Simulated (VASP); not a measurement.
# Cr (Im-3m) in VASP: a series of runs

Runs on Cr. Level: LDA. Tasks: single point.

Program: VASP 6.6.1. These are calculated values, not measurements. Logs are shortened: lines on timing, memory, paths and dates and some standing lists are left out, and cuts for length are marked.

## Step 1: The cell of the first run

The structure is cubic, space group Im-3m (No. 229). Conventional cell: a = 2.896 Å, b = 2.896 Å, c = 2.896 Å, α = 90.00°, β = 90.00°, γ = 90.00°. Within 3.3 Å of Cr (site symmetry m-3m) lie 14 Cr at 2.51 to 2.90 Å.

## Step 2: Single point, LDA (volume scaled by 1.12)

The input, INCAR:

```
PREC = Accurate
ENCUT = 520
EDIFF = 1E-6
ISMEAR = -1
SIGMA = 0.1
LREAL = F
LASPH = T
NELM = 100
ALGO = Normal
ISIF = 2
LWAVE = F
LCHARG = F
NBANDS = 12
```

The input, KPOINTS:

```
Automatic mesh
0
Gamma
  26 26 26
```

The input, POSCAR:

```
Cr
1.0
   -1.4479254302      1.4479254302      1.4479254302
    1.4479254302     -1.4479254302      1.4479254302
    1.4479254302      1.4479254302     -1.4479254302
Cr
1
Direct
    0.0000000000      0.0000000000      0.0000000000
```

Potentials or basis: VASP PAW LDA potentials, release 64 (Cr_pv).

Run with:

```bash
$ cat potpaw_LDA.64/Cr_pv/POTCAR > POTCAR
$ mpirun -np 1 vasp_std > vasp.out
```

OUTCAR:

```text
PREC = Accurate
   ENCUT = 520
   EDIFF = 1E-6
   ISMEAR = -1
   LREAL = F
   LASPH = T
   NELM = 100
   ISIF = 2

 ion  position               nearest neighbor table
   1  0.000  0.000  0.000-

  LATTYP: Found a body centered cubic cell.
 ALAT       =     2.8958508604

  Lattice vectors:

 A1 = (  -1.4479254302,   1.4479254302,   1.4479254302)
 A2 = (   1.4479254302,  -1.4479254302,   1.4479254302)
 A3 = (   1.4479254302,   1.4479254302,  -1.4479254302)

Analysis of symmetry for initial positions (statically):
=====================================================================
 Subroutine PRICEL returns:
 Original cell was already a primitive cell.

 Routine SETGRP: Setting up the symmetry group for a
 body centered cubic supercell.

 Subroutine GETGRP returns: Found 48 space group operations
 (whereof 48 operations were pure point group operations)
 out of a pool of 48 trial point group operations.

The static configuration has the point symmetry O_h .

Analysis of symmetry for dynamics (positions and initial velocities):
=====================================================================
 Subroutine PRICEL returns:
 Original cell was already a primitive cell.

 Routine SETGRP: Setting up the symmetry group for a
 body centered cubic supercell.

 Subroutine GETGRP returns: Found 48 space group operations
 (whereof 48 operations were pure point group operations)
 out of a pool of 48 trial point group operations.

The dynamic configuration has the point symmetry O_h .

 Subroutine INISYM returns: Found 48 space group operations
 (whereof 48 operations are pure point group operations),
 and found     1 'primitive' translations

----------------------------------------------------------------------------------------

                                     Primitive cell

  volume of cell :      12.1422

  direct lattice vectors                    reciprocal lattice vectors
    -1.447925430  1.447925430  1.447925430     0.000000000  0.345321651  0.345321651
     1.447925430 -1.447925430  1.447925430     0.345321651  0.000000000  0.345321651
     1.447925430  1.447925430 -1.447925430     0.345321651  0.345321651  0.000000000

  length of vectors
     2.507880411  2.507880411  2.507880411     0.488358562  0.488358562  0.488358562

  position of ions in fractional coordinates (direct lattice)
     0.000000000  0.000000000  0.000000000

  ion indices of the primitive-cell ions
   primitive index   ion index
                 1           1

----------------------------------------------------------------------------------------

 KPOINTS: Automatic mesh

Automatic generation of k-mesh.
 Grid dimensions read from file:
 generate k-points for:   26   26   26

 Generating k-lattice:

  Cartesian coordinates                     Fractional coordinates (reciprocal lattice)
     0.000000000  0.013281602  0.013281602     0.038461538  0.000000000  0.000000000
     0.013281602  0.000000000  0.013281602     0.000000000  0.038461538  0.000000000
     0.013281602  0.013281602  0.000000000     0.000000000  0.000000000  0.038461538

  Length of vectors
     0.018783022  0.018783022  0.018783022

  Shift w.r.t. Gamma in fractional coordinates (k-lattice)
     0.000000000  0.000000000  0.000000000

 Subroutine IBZKPT returns following result:
 ===========================================

 Found    511 irreducible k-points:

 Following reciprocal coordinates:
            Coordinates               Weight
  0.000000  0.000000  0.000000      1.000000
  0.038462  0.000000  0.000000     12.000000
  0.076923  0.000000  0.000000     12.000000
  0.115385  0.000000  0.000000     12.000000
  0.153846  0.000000  0.000000     12.000000
  0.192308  0.000000  0.000000     12.000000
[... 16 lines left out ...]
  0.346154  0.038462  0.000000     48.000000
  0.384615  0.038462  0.000000     48.000000
 [... further k-points ...]
   k-points           NKPTS =    511   k-points in BZ     NKDIM =    511   number of bands    NBANDS=     12
   number of dos      NEDOS =    301   number of ions     NIONS =      1
   total plane-waves  NPLWV =   8000
   dimension x,y,z NGX =    20 NGY =   20 NGZ =   20
   dimension x,y,z NGXF=    40 NGYF=   40 NGZF=   40
   ions per type =               1
   NGX,Y,Z   is equivalent  to a cutoff of  13.26, 13.26, 13.26 a.u.
   NGXF,Y,Z  is equivalent  to a cutoff of  26.52, 26.52, 26.52 a.u.
 SYSTEM =  unknown system
   PREC   = accura    normal or accurate (medium, high low for compatibility)
   ISTART =      0    job   : 0-new  1-cont  2-samecut
   ICHARG =      2    charge: 1-file 2-atom 10-const
   ISPIN  =      1    spin polarized calculation?
   LNONCOLLINEAR =      F non collinear calculations
   LSORBIT =      F    spin-orbit coupling
   LASPH  =      T    aspherical Exc in radial PAW
   ENCUT  =  520.0 eV  38.22 Ry    6.18 a.u.   4.66  4.66  4.66*2*pi/ulx,y,z
   NELM   =    100;   NELMIN=  2; NELMDL= -5     # of ELM steps
   EDIFF  = 0.1E-05   stopping-criterion for ELM
   LREAL  =      F    real-space projection
   EDIFFG = 0.1E-04   stopping-criterion for IOM
   NSW    =      0    number of steps for IOM
   IBRION =     -1    ionic relax: 0-MD 1-quasi-New 2-CG
   NFREE  =      0    steps in history (QN), initial steepest desc. (CG)
   ISIF   =      2    stress and relaxation
   ISYM   =      2    0-nonsym 1-usesym 2-fastsym
   POTIM  = 0.5000    time-step for ionic-motion
   TEBEG  =    0.0;   TEEND  =   0.0 temperature during run
   PSTRESS=    0.0 pullay stress
   NELECT =      12.0000    total number of electrons
   NUPDOWN=      -1.0000    fix difference up-down
   EMIN   =  10.00;   EMAX   =-10.00  energy-range for DOS
   EFERMI =   0.00;   METHOD = LEGACY
   ISMEAR =    -1;   SIGMA  =   0.10  broadening in eV -4-tet -1-fermi 0-gaus
   EFERMI_NEDOS =   21; number of points for ismear=-14 and -15
   IALGO  =     38    algorithm
   IMIX   =      4    mixing-type and parameters
     AMIX     =   0.40;   BMIX     =  1.00
     AMIX_MAG =   1.60;   BMIX_MAG =  1.00
  volume/ion in A,a.u.               =      12.14        81.94
  Fermi-wavevector in a.u.,A,eV,Ry     =   1.630681  3.081541 36.179538  2.659121
  Thomas-Fermi vector in A             =   2.722942
   LORBIT       =      0    0 simple, 1 ext, 2 COOP (PROOUT), +10 PAW based schemes
   GGA     = CA    functional components
   LHFCALC =     F    Hartree Fock is set to
   AEXX    =    0.0000 exact exchange contribution
   IVDW    =     0    specifies the selected vdW correction
   LEPSILON=     F    determine dielectric tensor
   LRPA    =     F    only Hartree local field effects (RPA)
 non-spin polarized calculation
  energy-cutoff  :      520.00
  volume of cell :       12.14
 maximum number of plane-waves:       341
   NGX =  9   NGY =  9   NGZ =  9

 number of electron      11.9999993 magnetization

 Free energy of the ion-electron system (eV)
  ---------------------------------------------------
  ext. energy  EPLUGINS =         0.00000000
  ---------------------------------------------------
  free energy    TOTEN  =       -10.52145972 eV

  energy without entropy =      -10.49425892  energy(sigma->0) =      -10.50785932

 E-fermi :  10.0748     XC(G=0): -13.7113

 val. band max:       10.0716669619   @ k =  -0.3077   0.3077   0.2692
 cond. band min:      10.0755508136   @ k =  -0.3846   0.4231   0.2692
 fundamental gap:      0.0038838517
 Fermi energy:        10.0747687214

 k-point     1 :       0.0000    0.0000    0.0000
  band No.  band energies     occupation
      1     -32.3089      2.00000
      2     -32.3089      2.00000
      3     -32.3089      2.00000
      4       2.4795      2.00000
      5       9.2318      1.99956
      6       9.2318      1.99956
      7       9.2318      1.99956
      8      11.1015      0.00007
      9      11.1015      0.00007
     10      15.4019      0.00000
     11      32.0455      0.00000
     12      32.0455      0.00000

 k-point     2 :       0.0385    0.0000    0.0000
  band No.  band energies     occupation
      1     -32.3211      2.00000
      2     -32.3127      2.00000
      3     -32.3090      2.00000
      4       2.5421      2.00000
      5       9.2082      1.99966
      6       9.2286      1.99958
      7       9.2734      1.99934
      8      11.0746      0.00009
      9      11.1031      0.00007
     10      15.4019      0.00000
     11      31.8799      0.00000
     12      32.0273      0.00000

 k-point     3 :       0.0769    0.0000    0.0000
  band No.  band energies     occupation
      1     -32.3570      2.00000
      2     -32.3238      2.00000
      3     -32.3091      2.00000
      4       2.7277      2.00000
      5       9.1393      1.99983
      6       9.2153      1.99963
      7       9.3968      1.99773
      8      11.0025      0.00019
      9      11.1083      0.00006
     10      15.4018      0.00000
     11      31.3984      0.00000
     12      31.9444      0.00000
[... 286 lines left out ...]
 k-point    23 :       0.3462    0.0385    0.0000
  band No.  band energies     occupation
      1     -32.9824      2.00000
      2     -32.5247      2.00000
      3     -32.3175      2.00000
      4       5.8261      2.00000
      5       8.0146      2.00000
      6       9.5375      1.99076
      7      11.0165      0.00016
      8      11.3635      0.00001
      9      12.1133      0.00000
     10      15.4006      0.00000
     11      22.1683      0.00000
     12      27.6748      0.00000

 k-point    24 :       0.3846    0.0385    0.0000
  band No.  band energies     occupation
      1     -33.0436      2.00000
      2     -32.5454      2.00000
      3     -32.3179      2.00000
      4       5.9128      2.00000
      5       7.9100      2.00000
      6      10.0459      1.14357
      7      11.0877      0.00008
      8      11.4274      0.00000
      9      12.4687      0.00000
     10      15.4001      0.00000
     11      20.9770      0.00000
     12      27.2494      0.00000

 [... further k-points ...]

------------------------ aborting loop because EDIFF is reached ----------------------------------------

  FORCE on cell =-STRESS in cart. coord.  units (eV):
  Direction    XX          YY          ZZ          XY          YZ          ZX
  --------------------------------------------------------------------------------------
  -------------------------------------------------------------------------------------
  Total       -2.0219106     -2.0219106     -2.0219106      0.0000000     -0.0000000      0.0000000
  in kB     -266.7927050   -266.7927050   -266.7927050      0.0000000     -0.0000000      0.0000000
  external PRESSURE =    -266.7927050 kB  Pullay stress =       0.0000000 kB

 VOLUME and BASIS-vectors are now :
 -----------------------------------------------------------------------------
  energy-cutoff  :      520.00
  volume of cell :       12.14
      direct lattice vectors                 reciprocal lattice vectors
    -1.447925430  1.447925430  1.447925430     0.000000000  0.345321651  0.345321651
     1.447925430 -1.447925430  1.447925430     0.345321651  0.000000000  0.345321651
     1.447925430  1.447925430 -1.447925430     0.345321651  0.345321651  0.000000000

 POSITION                                       TOTAL-FORCE (eV/Angst)
 -----------------------------------------------------------------------------------
      0.00000      0.00000      0.00000         0.000000      0.000000      0.000000
 -----------------------------------------------------------------------------------
    total drift:                                0.000000      0.000000      0.000000

  FREE ENERGIE OF THE ION-ELECTRON SYSTEM (eV)
  ---------------------------------------------------
  free  energy   TOTEN  =       -10.5214597231 eV

  energy  without entropy=      -10.4942589224  energy(sigma->0) =      -10.50785932
```

Wall time 36 s (1 thread of Intel Xeon Platinum 8488C (Sapphire Rapids), shared host); peak memory 0.18 GiB.

What came out:

| Property | Result |
| --- | --- |
| Free energy | -10.5215 eV |
| Pressure | -26.7 GPa |
| Band gap on the k mesh | zero (band 6 reaches 12.39 eV, above the bottom of band 7 at 9.23 eV) |

Levels at points of the mesh, in eV from the Fermi level:
```
           k point  band 4  band 5  band 6  band 7  band 8  band 9
(0.00, 0.00, 0.00)   -7.60   -0.84   -0.84   -0.84    1.03    1.03
(0.50, 0.00, 0.00)   -4.18   -2.29    1.04    1.10    1.33    2.68
(0.50, 0.50, 0.50)   -4.04   -4.04    2.32    2.32    2.32    5.32
```

Caveat: the cell differs from its parent crystal (volume scaled by 1.12); the run has no spin polarisation. Spin polarisation is off, so any magnetic state and its effect on volume and gap are missing.

## Step 3: Single point, LDA, collinear spin, ferromagnetic start

This run uses another cell than the first one, of 10.83 Å³/atom, 0.892 times its volume.

The input, INCAR:

```
ALGO = Normal
EDIFF = 1E-6
ENCUT = 520
GGA = CA
ISIF = 2
ISMEAR = -1
ISPIN = 2
LASPH = T
LCHARG = T
LELF = T
LMAXMIX = 4
LORBIT = 11
LREAL = F
LVHAR = T
LWAVE = F
MAGMOM = 1.5
NBANDS = 16
NELM = 150
PREC = Accurate
SIGMA = 0.05
```

The input, KPOINTS:

```
k-points
0
Gamma
  26 26 26
```

The input, POSCAR:

```
Cr
1.0
   -1.3938677001      1.3938677001      1.3938677001
    1.3938677001     -1.3938677001      1.3938677001
    1.3938677001      1.3938677001     -1.3938677001
Cr
1
Direct
    0.0000000000      0.0000000000      0.0000000000
```

Potentials or basis: VASP PAW LDA potentials, release 64 (Cr_pv).

Run with:

```bash
$ cat potpaw_LDA.64/Cr_pv/POTCAR > POTCAR
$ mpirun -np 1 vasp_std > vasp.out
```

OUTCAR:

```text
EDIFF = 1E-6
   ENCUT = 520
   GGA = CA
   ISIF = 2
   ISMEAR = -1
   ISPIN = 2
   LASPH = T
   LORBIT = 11
   LREAL = F
   NELM = 150
   PREC = Accurate

 ion  position               nearest neighbor table
   1  0.000  0.000  0.000-

  LATTYP: Found a body centered cubic cell.
 ALAT       =     2.7877354002

  Lattice vectors:

 A1 = (  -1.3938677001,   1.3938677001,   1.3938677001)
 A2 = (   1.3938677001,  -1.3938677001,   1.3938677001)
 A3 = (   1.3938677001,   1.3938677001,  -1.3938677001)

Analysis of symmetry for initial positions (statically):
=====================================================================
 Subroutine PRICEL returns:
 Original cell was already a primitive cell.

 Routine SETGRP: Setting up the symmetry group for a
 body centered cubic supercell.

 Subroutine GETGRP returns: Found 48 space group operations
 (whereof 48 operations were pure point group operations)
 out of a pool of 48 trial point group operations.

The static configuration has the point symmetry O_h .

Analysis of symmetry for dynamics (positions and initial velocities):
[... 639 lines left out ...]

 spin component 2

 k-point     1 :       0.0000    0.0000    0.0000
  band No.  band energies     occupation
      1     -30.4971      1.00000
      2     -30.4971      1.00000
      3     -30.4971      1.00000
      4       3.7366      1.00000
      5      10.7376      1.00000
      6      10.7376      1.00000
[... 435 lines left out ...]
      5       9.1824      1.00000
      6      11.8587      0.09844
[... 8 lines left out ...]
     15      42.0763      0.00000
     16      44.8667      0.00000

 [... further k-points ...]

------------------------ aborting loop because EDIFF is reached ----------------------------------------

  FORCE on cell =-STRESS in cart. coord.  units (eV):
  Direction    XX          YY          ZZ          XY          YZ          ZX
  --------------------------------------------------------------------------------------
  -------------------------------------------------------------------------------------
  Total        0.0163021      0.0163021      0.0163021      0.0000000     -0.0000000      0.0000000
  in kB        2.4111854      2.4111854      2.4111854      0.0000000     -0.0000000      0.0000000
  external PRESSURE =       2.4111854 kB  Pullay stress =       0.0000000 kB

 VOLUME and BASIS-vectors are now :
 -----------------------------------------------------------------------------
  energy-cutoff  :      520.00
  volume of cell :       10.83
      direct lattice vectors                 reciprocal lattice vectors
    -1.393867700  1.393867700  1.393867700     0.000000000  0.358714102  0.358714102
     1.393867700 -1.393867700  1.393867700     0.358714102  0.000000000  0.358714102
     1.393867700  1.393867700 -1.393867700     0.358714102  0.358714102  0.000000000

 POSITION                                       TOTAL-FORCE (eV/Angst)
 -----------------------------------------------------------------------------------
      0.00000      0.00000      0.00000         0.000000      0.000000      0.000000
 -----------------------------------------------------------------------------------
    total drift:                                0.000000     -0.000000      0.000000

  FREE ENERGIE OF THE ION-ELECTRON SYSTEM (eV)
  ---------------------------------------------------
  free  energy   TOTEN  =       -10.6311069639 eV

  energy  without entropy=      -10.6249606983  energy(sigma->0) =      -10.62803383

 total charge

# of ion       s       p       d       tot
------------------------------------------
    1        0.449   6.440   4.318  11.207

 magnetization (x)

# of ion       s       p       d       tot
------------------------------------------
    1        0.000  -0.000  -0.000  -0.000
```

Wall time 4.8 min (1 thread of AMD EPYC 7R13, shared host); peak memory 0.2 GiB.

What came out:

| Quantity | Value |
| --- | --- |
| Free energy | -10.6311 eV |
| Pressure | 0.2 GPa |
| Band gap on the k mesh | zero (filled and empty bands overlap) |
| Net moment | 0.00 μB per cell |
| Valence electrons inside the program's atomic spheres | Cr 11.21 |

Levels at points of the mesh, in eV from the Fermi level:
Spin up:
```csv
k point,band 3,band 4,band 5,band 6,band 7,band 8,band 9,band 10
"(0.00, 0.00, 0.00)",-42.25,-8.01,-1.01,-1.01,-1.01,1.17,1.17,5.38
"(0.50, 0.00, 0.00)",-42.26,-4.77,-2.71,1.21,1.38,1.55,3.13,5.38
"(0.50, 0.50, 0.50)",-43.03,-4.77,-4.77,2.70,2.70,2.70,5.38,11.21
```
Spin down:
```csv
k point,band 3,band 4,band 5,band 6,band 7,band 8,band 9,band 10
"(0.00, 0.00, 0.00)",-42.25,-8.01,-1.01,-1.01,-1.01,1.17,1.17,5.38
"(0.50, 0.00, 0.00)",-42.26,-4.77,-2.71,1.21,1.38,1.55,3.13,5.38
"(0.50, 0.50, 0.50)",-43.03,-4.77,-4.77,2.70,2.70,2.70,5.38,11.21
```

Caveat: the starting moments collapsed, and a magnetic state may lie lower.

(Part 1 of 2 ends here.)
